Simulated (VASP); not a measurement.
# BN (P6_3mc) in VASP: further runs

BN is run at these levels: PBEsol; tasks: relaxation of the atoms.

All numbers are computed with VASP 6.6.1; they aren't measurements. Logs are shortened: lines on timing, memory, paths and dates and some standing lists are left out, and cuts for length are marked.

### Step 1. The cell of the first run

Symmetry: P6_3mc, No. 186, hexagonal system. Conventional cell: a = 2.538 Å, b = 2.538 Å, c = 4.266 Å, α = 90.00°, β = 90.00°, γ = 120.00°. Within 2.1 Å of B (site symmetry 3m) lie 4 N at 1.56 to 1.60 Å. Within 2.1 Å of N (site symmetry 3m) lie 4 B at 1.56 to 1.60 Å.

### Step 2. Relaxation of the atoms, PBEsol (strained cell)

Contents of INCAR:

```
SYSTEM = BN
PREC     = Accurate       ! precision mode
ENCUT    = 520            ! plane-wave cutoff, eV
EDIFF    = 1E-7           ! SCF threshold, eV
ISMEAR   = 0              ! smearing method
SIGMA    = 0.02           ! smearing width, eV
LREAL    = .False.        ! projectors in reciprocal space
LASPH    = .True.         ! aspherical terms in the spheres
NELM     = 120            ! most SCF steps
ALGO     = Normal         ! electronic algorithm
ISIF     = 2              ! what is computed and relaxed
LWAVE    = .False.        ! write WAVECAR
LCHARG   = .False.        ! write CHGCAR
GGA      = PS             ! functional
IBRION   = 2              ! ionic algorithm
NSW      = 60             ! ionic steps
EDIFFG   = -0.002         ! ionic threshold
GGA_COMPAT= .False.      
NELMIN   = 4
```

Contents of KPOINTS:

```
Automatic mesh
0
Gamma
  9 9 6
  0 0 0
```

Contents of POSCAR:

```
BN
1.0
    2.5384741637      0.0000000000      0.0000000000
   -1.2692370818      2.1983831126      0.0000000000
    0.0000000000      0.0000000000      4.2656941373
B N
2 2
Direct
    0.3333333333      0.6666666667     -0.0002814119
    0.6666666667      0.3333333333      0.4997185881
    0.3333333333      0.6666666667      0.3742814119
    0.6666666667      0.3333333333      0.8742814119
```

Potentials or basis: VASP PAW PBE potentials, release 64 (B, N).

The run is started by

```
cat potpaw_PBE.64/B/POTCAR potpaw_PBE.64/N/POTCAR > POTCAR
mpirun -np 1 vasp_std > vasp.out
```

OUTCAR:

```text
SYSTEM = BN
   PREC = Accurate
   ENCUT = 520
   EDIFF = 1E-7
   ISMEAR = 0
   LREAL = .False.
   LASPH = .True.
   NELM = 120
   ISIF = 2
   GGA = PS
   IBRION = 2
   NSW = 60
   EDIFFG = -0.002
   NELMIN = 4

 ion  position               nearest neighbor table
   1  0.333  0.667  1.000-   4 1.56   4 1.56   4 1.56   3 1.60
   2  0.667  0.333  0.500-   3 1.56   3 1.56   3 1.56   4 1.60
   3  0.333  0.667  0.374-   2 1.56   2 1.56   2 1.56   1 1.60
   4  0.667  0.333  0.874-   1 1.56   1 1.56   1 1.56   2 1.60

  LATTYP: Found a hexagonal cell.
 ALAT       =     2.5384741637
 C/A-ratio  =     1.6804166055

  Lattice vectors:

 A1 = (   2.5384741637,   0.0000000000,   0.0000000000)
 A2 = (  -1.2692370818,   2.1983831126,   0.0000000000)
 A3 = (   0.0000000000,   0.0000000000,   4.2656941373)

Analysis of symmetry for initial positions (statically):
=====================================================================
 Subroutine PRICEL returns:
 Original cell was already a primitive cell.

 Routine SETGRP: Setting up the symmetry group for a
 hexagonal supercell.

 Subroutine GETGRP returns: Found 12 space group operations
 (whereof  6 operations were pure point group operations)
 out of a pool of 24 trial point group operations.

The static configuration has the point symmetry C_3v.
 The point group associated with its full space group is C_6v.

Analysis of symmetry for dynamics (positions and initial velocities):
=====================================================================
 Subroutine PRICEL returns:
 Original cell was already a primitive cell.

 Routine SETGRP: Setting up the symmetry group for a
 hexagonal supercell.

 Subroutine GETGRP returns: Found 12 space group operations
 (whereof  6 operations were pure point group operations)
 out of a pool of 24 trial point group operations.

The dynamic configuration has the point symmetry C_3v.
 The point group associated with its full space group is C_6v.

 Subroutine INISYM returns: Found 12 space group operations
 (whereof  6 operations are pure point group operations),
 and found     1 'primitive' translations

----------------------------------------------------------------------------------------

                                     Primitive cell

  volume of cell :      23.8049

[... 106 lines left out ...]
   EFERMI =   0.00;   METHOD = LEGACY
   ISMEAR =     0;   SIGMA  =   0.02  broadening in eV -4-tet -1-fermi 0-gaus
   EFERMI_NEDOS =   21; number of points for ismear=-14 and -15
   IALGO  =     38    algorithm
   IMIX   =      4    mixing-type and parameters
     AMIX     =   0.40;   BMIX     =  1.00
     AMIX_MAG =   1.60;   BMIX_MAG =  1.00
  volume/ion in A,a.u.               =       5.95        40.16
  Fermi-wavevector in a.u.,A,eV,Ry     =   1.434034  2.709932 27.979761  2.056454
  Thomas-Fermi vector in A             =   2.553487
   LORBIT       =      0    0 simple, 1 ext, 2 COOP (PROOUT), +10 PAW based schemes
   GGA     = PS    functional components
   LHFCALC =     F    Hartree Fock is set to
   AEXX    =    0.0000 exact exchange contribution
   IVDW    =     0    specifies the selected vdW correction
   LEPSILON=     F    determine dielectric tensor
   LRPA    =     F    only Hartree local field effects (RPA)
 conjugate gradient relaxation of ions
 non-spin polarized calculation
 Gauss-broadening in eV      SIGMA  =   0.02
  energy-cutoff  :      520.00
  volume of cell :       23.80
 maximum number of plane-waves:       652
 NGX is ok and might be reduce to    20

--------------------------------------- Ionic step        1  -------------------------------------------

 number of electron      16.0000000 magnetization

 Free energy of the ion-electron system (eV)
  ---------------------------------------------------
  ext. energy  EPLUGINS =         0.00000000
  ---------------------------------------------------
  free energy    TOTEN  =       -36.61095514 eV

  energy without entropy =      -36.61095514  energy(sigma->0) =      -36.61095514

------------------------ aborting loop because EDIFF is reached ----------------------------------------

  FORCE on cell =-STRESS in cart. coord.  units (eV):
  Direction    XX          YY          ZZ          XY          YZ          ZX
  --------------------------------------------------------------------------------------
  -------------------------------------------------------------------------------------
  Total        0.1262655      0.1262655     -2.1090570      0.0000000     -0.0000000      0.0000000
  in kB        8.4982519      8.4982519   -141.9492379      0.0000000     -0.0000000      0.0000000
  external PRESSURE =     -41.6509114 kB  Pullay stress =       0.0000000 kB
[... 63 lines left out ...]
--------------------------------------- Ionic step        3  -------------------------------------------

 number of electron      16.0000000 magnetization

 Free energy of the ion-electron system (eV)
  ---------------------------------------------------
  ext. energy  EPLUGINS =         0.00000000
  ---------------------------------------------------
  free energy    TOTEN  =       -36.61096024 eV

  energy without entropy =      -36.61096024  energy(sigma->0) =      -36.61096024

 E-fermi :   7.5998     XC(G=0): -12.9715

 val. band max:        7.4446002162   @ k =   0.0000   0.0000   0.0000
 cond. band min:      12.3543696085   @ k =   0.3333   0.3333   0.0000
 fundamental gap:      4.9097693923
 Fermi energy:         7.5998228428

 k-point     1 :       0.0000    0.0000    0.0000
  band No.  band energies     occupation
      1     -12.9174      2.00000
      2      -8.8877      2.00000
      3      -3.5474      2.00000
      4       5.4385      2.00000
      5       5.4385      2.00000
      6       7.1045      2.00000
      7       7.4446      2.00000
      8       7.4446      2.00000
      9      15.4210      0.00000
     10      15.8643      0.00000
     11      15.8643      0.00000
     12      17.1388      0.00000
[... 331 lines left out ...]
 k-point    24 :       0.3333    0.3333    0.1667
  band No.  band energies     occupation
      1      -7.5097      2.00000
      2      -7.5097      2.00000
      3      -1.6536      2.00000
      4      -0.3858      2.00000
      5      -0.3858      2.00000
      6       1.4563      2.00000
      7       2.7820      2.00000
      8       2.7820      2.00000
      9      13.0692      0.00000
     10      18.9373      0.00000
     11      18.9373      0.00000
     12      20.7587      0.00000

 [... further k-points ...]
[... 5 lines left out ...]
  --------------------------------------------------------------------------------------
  -------------------------------------------------------------------------------------
  Total        0.1244521      0.1244521     -2.1112154      0.0000000     -0.0000000     -0.0000000
  in kB        8.3761962      8.3761962   -142.0945039      0.0000000     -0.0000000     -0.0000000
  external PRESSURE =     -41.7807038 kB  Pullay stress =       0.0000000 kB
[... 19 lines left out ...]
  FREE ENERGIE OF THE ION-ELECTRON SYSTEM (eV)
  ---------------------------------------------------
  free  energy   TOTEN  =       -36.6109602367 eV

  energy  without entropy=      -36.6109602367  energy(sigma->0) =      -36.61096024

 reached required accuracy - stopping structural energy minimisation
```

OSZICAR:

```text
N       E                     dE             d eps       ncg     rms          rms(c)
DAV:   1     0.458981629943E+02    0.45898E+02   -0.86714E+03  1152   0.129E+03
DAV:   2    -0.361716372775E+02   -0.82070E+02   -0.77524E+02  1632   0.267E+02
DAV:   3    -0.384802508159E+02   -0.23086E+01   -0.23021E+01  1532   0.461E+01
[... 17 lines left out ...]
       N       E                     dE             d eps       ncg     rms          rms(c)
DAV:   1    -0.366109596803E+02   -0.56303E-05   -0.72436E-04  1296   0.258E-01    0.536E-03
DAV:   2    -0.366109604090E+02   -0.72873E-06   -0.10793E-05  1444   0.321E-02    0.329E-03
DAV:   3    -0.366109602385E+02    0.17055E-06   -0.22733E-07  1312   0.556E-03    0.128E-03
DAV:   4    -0.366109602367E+02    0.17108E-08   -0.13196E-07   856   0.362E-03
   3 F= -.36610960E+02 E0= -.36610960E+02  d E =-.509513E-05
```

CONTCAR:

```text
BN
   1.00000000000000
     2.5384741637000001    0.0000000000000000    0.0000000000000000
    -1.2692370818000001    2.1983831126000002    0.0000000000000000
     0.0000000000000000    0.0000000000000000    4.2656941372999997
  B               N
     2     2
Direct
     0.3333333332999970    0.6666666667000030    0.9997744796918101
     0.6666666667000030    0.3333333332999970    0.4997744796918102
     0.3333333332999970    0.6666666667000030    0.3742255203081922
     0.6666666667000030    0.3333333332999970    0.8742255203081922

  0.00000000E+00  0.00000000E+00  0.00000000E+00
  0.00000000E+00  0.00000000E+00  0.00000000E+00
  0.00000000E+00  0.00000000E+00  0.00000000E+00
  0.00000000E+00  0.00000000E+00  0.00000000E+00
```

Run time: 41 s. Hardware: 1 thread of Intel Xeon 8259CL, shared host; peak memory 0.14 GiB.

What came out:

| Property | Result |
| --- | --- |
| Free energy | -36.6110 eV |
| Energy gained by relaxing | 0.0 meV/atom |
| Ionic steps | 3 |
| Pressure after relaxing | -4.2 GPa |
| Band gap on the k mesh | 4.91 eV (least direct gap 7.98 eV) |

Stress tensor (GPa, compression positive):
```
  0.84   0.00   0.00
  0.00   0.84   0.00
  0.00   0.00 -14.21
```

Final structure:
```yaml
crystal:
  lattice:
    - [2.53847, 0.00000, 0.00000]
    - [-1.26924, 2.19838, 0.00000]
    - [0.00000, 0.00000, 4.26569]
  atoms:
    - { symbol: B, position: [0.33333, 0.66667, 0.99977] }
    - { symbol: B, position: [0.66667, 0.33333, 0.49977] }
    - { symbol: N, position: [0.33333, 0.66667, 0.37423] }
    - { symbol: N, position: [0.66667, 0.33333, 0.87423] }
```

Levels at points of the mesh, in eV from the valence-band top:
```csv
k point,band 4,band 5,band 6,band 7,band 8,band 9,band 10,band 11,band 12
"(0.00, 0.00, 0.00)",-2.01,-2.01,-0.34,0.00,0.00,7.98,8.42,8.42,9.69
"(0.00, 0.00, 0.50)",-5.88,-1.11,-1.11,-1.11,-1.11,9.56,9.56,9.92,9.92
```

Caveat: the cell differs from its parent crystal (strained cell); the PAW data sets were made with another functional, which shifts forces and pressure a little.

(Continued in part 2 of 2.)
